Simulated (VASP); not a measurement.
# HgS (F-43m) in VASP: elastic constants with PBEsol

Aim: the elastic constants of HgS with PBEsol.

All numbers are computed with VASP 6.6.1; they aren't measurements. Logs are shortened: lines on timing, memory, paths and dates and some standing lists are left out, and cuts for length are marked.

## Step 1: The cell of the first run

It takes space group F-43m (No. 216, cubic). Conventional cell: a = 5.876 Å, b = 5.876 Å, c = 5.876 Å, α = 90.00°, β = 90.00°, γ = 90.00°. Hg (site symmetry -43m) has 4 S at 2.54 Å within 3.4 Å. Within 3.4 Å of S (site symmetry -43m) lie 4 Hg at 2.54 Å.

## Step 2: Elastic constants, PBEsol

INCAR

```
SYSTEM = HgS
PREC = Accurate ; ENCUT = 500
EDIFF = 1E-8 ; ISMEAR = -1
SIGMA = 0.08 ; LREAL = .False.
LASPH = .True. ; NELM = 120
ALGO = Normal ; ISIF = 3
LWAVE = .False. ; LCHARG = .False.
GGA = PS ; NBANDS = 16
IBRION = 6 ; NFREE = 2
POTIM = 0.015 ; NSW = 1
GGA_COMPAT = .False.
```

KPOINTS

```
Automatic mesh
0
Gamma
  14 14 14
  0 0 0
```

POSCAR

```
HgS
1.0
    0.0000000000      2.9382388421      2.9382388421
    2.9382388421      0.0000000000      2.9382388421
    2.9382388421      2.9382388421      0.0000000000
Hg S
1 1
Direct
    0.0000000000      0.0000000000      0.0000000000
    0.7500000000      0.7500000000      0.7500000000
```

Potentials or basis: VASP PAW PBE potentials, release 64 (Hg, S).

Run with:

```
> cat potpaw_PBE.64/Hg/POTCAR potpaw_PBE.64/S/POTCAR > POTCAR
> mpirun -np 1 vasp_std > vasp.out
```

OUTCAR:

```text
SYSTEM = HgS
   PREC = Accurate
   ENCUT = 500
   EDIFF = 1E-8
   ISMEAR = -1
   LREAL = .False.
   LASPH = .True.
   NELM = 120
   ISIF = 3
   GGA = PS
   IBRION = 6
   NFREE = 2
   POTIM = 0.015
   NSW = 1

 ion  position               nearest neighbor table
   1  0.000  0.000  0.000-   2 2.54   2 2.54   2 2.54   2 2.54
   2  0.750  0.750  0.750-   1 2.54   1 2.54   1 2.54   1 2.54

  LATTYP: Found a face centered cubic cell.
 ALAT       =     5.8764776842

  Lattice vectors:

 A1 = (   0.0000000000,   2.9382388421,   2.9382388421)
 A2 = (   2.9382388421,   0.0000000000,   2.9382388421)
 A3 = (   2.9382388421,   2.9382388421,   0.0000000000)

Analysis of symmetry for initial positions (statically):
=====================================================================
 Subroutine PRICEL returns:
 Original cell was already a primitive cell.

 Routine SETGRP: Setting up the symmetry group for a
 face centered cubic supercell.

 Subroutine GETGRP returns: Found 24 space group operations
 (whereof 24 operations were pure point group operations)
 out of a pool of 48 trial point group operations.

The static configuration has the point symmetry T_d .

Analysis of symmetry for dynamics (positions and initial velocities):
=====================================================================
 Subroutine PRICEL returns:
 Original cell was already a primitive cell.

 Routine SETGRP: Setting up the symmetry group for a
 face centered cubic supercell.

 Subroutine GETGRP returns: Found 24 space group operations
 (whereof 24 operations were pure point group operations)
 out of a pool of 48 trial point group operations.

The dynamic configuration has the point symmetry T_d .

 Subroutine INISYM returns: Found 24 space group operations
 (whereof 24 operations are pure point group operations),
 and found     1 'primitive' translations

----------------------------------------------------------------------------------------

                                     Primitive cell

  volume of cell :      50.7331

  direct lattice vectors                    reciprocal lattice vectors
     0.000000000  2.938238842  2.938238842    -0.170169965  0.170169965  0.170169965
     2.938238842  0.000000000  2.938238842     0.170169965 -0.170169965  0.170169965
     2.938238842  2.938238842  0.000000000     0.170169965  0.170169965 -0.170169965

  length of vectors
     4.155297220  4.155297220  4.155297220     0.294743025  0.294743025  0.294743025

  position of ions in fractional coordinates (direct lattice)
     0.000000000  0.000000000  0.000000000
     0.750000000  0.750000000  0.750000000

  ion indices of the primitive-cell ions
   primitive index   ion index
                 1           1
                 2           2

----------------------------------------------------------------------------------------

 KPOINTS: Automatic mesh

Automatic generation of k-mesh.
 Grid dimensions read from file:
 generate k-points for:   14   14   14

 Generating k-lattice:
[... 101 lines left out ...]

 number of electron      17.9999999 magnetization

 Free energy of the ion-electron system (eV)
  ---------------------------------------------------
  ext. energy  EPLUGINS =         0.00000000
  ---------------------------------------------------
  free energy    TOTEN  =        -5.27830207 eV

  energy without entropy =       -5.27754269  energy(sigma->0) =       -5.27792238

------------------------ aborting loop because EDIFF is reached ----------------------------------------

  FORCE on cell =-STRESS in cart. coord.  units (eV):
  Direction    XX          YY          ZZ          XY          YZ          ZX
  --------------------------------------------------------------------------------------
  -------------------------------------------------------------------------------------
  Total        0.1107337      0.1107337      0.1107337      0.0000000      0.0000000      0.0000000
  in kB        3.4970272      3.4970272      3.4970272      0.0000000      0.0000000      0.0000000
  external PRESSURE =       3.4970272 kB  Pullay stress =       0.0000000 kB
[... 89 lines left out ...]
  FREE ENERGIE OF THE ION-ELECTRON SYSTEM (eV)
  ---------------------------------------------------
  free  energy   TOTEN  =        -5.2740395698 eV

  energy  without entropy=       -5.2733182134  energy(sigma->0) =       -5.27367889

[... ionic steps 4 to 14 ...]

--------------------------------------- Ionic step       15  -------------------------------------------

 number of electron      17.9999999 magnetization

------------------------ aborting loop because EDIFF is reached ----------------------------------------
[... 67 lines left out ...]
--------------------------------------- Ionic step       17  -------------------------------------------

 number of electron      17.9999999 magnetization

 Free energy of the ion-electron system (eV)
  ---------------------------------------------------
  ext. energy  EPLUGINS =         0.00000000
  ---------------------------------------------------
  free energy    TOTEN  =        -5.27795764 eV

  energy without entropy =       -5.27720061  energy(sigma->0) =       -5.27757912

 E-fermi :   2.1005     XC(G=0):  -9.4561

 val. band max:        1.9012696493   @ k =   0.0000   0.0000   0.0000
 cond. band min:       2.2674608488   @ k =   0.0714   0.0000   0.0000
 fundamental gap:      0.3661911995
 Fermi energy:         2.1004536166

 k-point     1 :       0.0000    0.0000    0.0000
  band No.  band energies     occupation
      1     -11.3067      2.00000
      2      -5.1696      2.00000
      3      -5.1500      2.00000
      4      -5.1301      2.00000
      5      -4.2543      2.00000
      6      -4.2540      2.00000
[... 433 lines left out ...]
      3      -4.9571      2.00000
      4      -4.9191      2.00000
      5      -4.2993      2.00000
      6      -4.1955      2.00000
[... 8 lines left out ...]
     15      13.2860      0.00000
     16      13.9447      0.00000

 [... further k-points ...]

------------------------ aborting loop because EDIFF is reached ----------------------------------------

  FORCE on cell =-STRESS in cart. coord.  units (eV):
  Direction    XX          YY          ZZ          XY          YZ          ZX
  --------------------------------------------------------------------------------------
  -------------------------------------------------------------------------------------
  Total        0.1099513      0.1120719      0.1120719      0.0000000     -0.0751695      0.0000000
  in kB        3.4723190      3.5392901      3.5392901      0.0000000     -2.3738932      0.0000000
  external PRESSURE =       3.5169664 kB  Pullay stress =       0.0000000 kB
[... 17 lines left out ...]
  FREE ENERGIE OF THE ION-ELECTRON SYSTEM (eV)
  ---------------------------------------------------
  free  energy   TOTEN  =        -5.2779576381 eV

  energy  without entropy=       -5.2772006092  energy(sigma->0) =       -5.27757912

 INTERNAL STRAIN TENSORS FROM STRAINED CELLS
 ============================================

 INTERNAL STRAIN TENSOR FOR ION    1 for displacements in x,y,z  (eV/Angst):
          X           Y           Z          XY          YZ          ZX
  --------------------------------------------------------------------------------
  x    -0.00000    -0.00000    -0.00000     0.00000    -5.01667    -0.00000
  y    -0.00000    -0.00000    -0.00000     0.00000    -0.00000    -5.01660
  z    -0.00000    -0.00000    -0.00000    -5.01645     0.00000    -0.00000

 INTERNAL STRAIN TENSORS FROM DISPLACED ATOMS
 ============================================

 INTERNAL STRAIN TENSOR FOR ION    1 for displacements in x,y,z  (eV/Angst):
          X           Y           Z          XY          YZ          ZX
  --------------------------------------------------------------------------------
  x    -0.00000     0.00000     0.00000     0.00000    -5.00748     0.00000
  y     0.00000    -0.00000     0.00000     0.00000     0.00000    -5.00748
  z     0.00000     0.00000    -0.00000    -5.00748     0.00000     0.00000

 INTERNAL STRAIN TENSOR FOR ION    2 for displacements in x,y,z  (eV/Angst):
          X           Y           Z          XY          YZ          ZX
  --------------------------------------------------------------------------------
  x    -0.00000     0.00000     0.00000     0.00000     5.00663     0.00000
  y     0.00000     0.00000     0.00000     0.00000     0.00000     5.00663
  z     0.00000     0.00000    -0.00000     5.00663     0.00000     0.00000

 Eigenvectors and eigenvalues of the dynamical matrix
 ----------------------------------------------------

   1 f  =    5.204683 THz    32.701985 2PiTHz  173.609524 cm-1    21.524828 meV
             X         Y         Z           dx          dy          dz
      0.000000  0.000000  0.000000    -0.337224    0.155597   -0.000000
      4.407358  4.407358  4.407358     0.843062   -0.388993   -0.000000
[... 21 lines left out ...]
   6 f/i=    0.000788 THz     0.004953 2PiTHz    0.026293 cm-1     0.003260 meV
             X         Y         Z           dx          dy          dz
      0.000000  0.000000  0.000000     0.923155   -0.098888    0.008730
      4.407358  4.407358  4.407358     0.369261   -0.039555    0.003492

--------------------------------------------------------------------------------------------------------

 ELASTIC MODULI CONTR FROM IONIC RELAXATION (kBar)
 Direction    XX          YY          ZZ          XY          YZ          ZX
 --------------------------------------------------------------------------------
 XX          -0.0000     -0.0000     -0.0000     -0.0000     -0.0000     -0.0000
 YY          -0.0000     -0.0000     -0.0000     -0.0000     -0.0000     -0.0000
 ZZ          -0.0000     -0.0000     -0.0000     -0.0000     -0.0000     -0.0000
 XY          -0.0000     -0.0000     -0.0000   -258.2969      0.0000      0.0000
 YZ          -0.0000     -0.0000     -0.0000      0.0000   -258.2969      0.0000
 ZX          -0.0000     -0.0000     -0.0000      0.0000      0.0000   -258.2969
 --------------------------------------------------------------------------------

 TOTAL ELASTIC MODULI (kBar)
 Direction    XX          YY          ZZ          XY          YZ          ZX
 --------------------------------------------------------------------------------
 XX         722.3568    561.7617    561.7617     -0.0000     -0.0000     -0.0000
 YY         561.7617    722.3568    561.7617     -0.0000     -0.0000     -0.0000
 ZZ         561.7617    561.7617    722.3568     -0.0000     -0.0000     -0.0000
 XY          -0.0000     -0.0000     -0.0000    241.4316      0.0000      0.0000
 YZ          -0.0000     -0.0000     -0.0000      0.0000    241.4316      0.0000
 ZX          -0.0000     -0.0000     -0.0000      0.0000      0.0000    241.4316
 --------------------------------------------------------------------------------
```

Run time: 1.6 h. Hardware: 1 thread of Intel Xeon Platinum 8259CL at 2.50GHz (Skylake/Cascade Lake), shared host; peak memory 0.93 GiB.

Results:

- Elastic constants C11, C12, C44: 72, 56, 24 GPa
- Voigt bulk modulus: 62 GPa
- Highest phonon frequency at Γ, LO-TO splitting left out: 174 cm⁻¹

Phonon frequencies in cm⁻¹ (negative: imaginary):
```
              q point        frequencies
(0.000, 0.000, 0.000)  0 0 0 174 174 174
```

Elastic tensor in Voigt notation (GPa, in the Cartesian axes of the cell as first typed):
```
72 56 56  0  0  0
56 72 56  0  0  0
56 56 72  0  0  0
 0  0  0 24  0  0
 0  0  0  0 24  0
 0  0  0  0  0 24
```

Clamped-ion elastic tensor (GPa):
```
72 56 56  0  0  0
56 72 56  0  0  0
56 56 72  0  0  0
 0  0  0 50  0  0
 0  0  0  0 50  0
 0  0  0  0  0 50
```

Caveat: the PAW data sets were made with another functional, which shifts forces and pressure a little; spin-orbit coupling is left out, which moves the levels of the heavy elements.
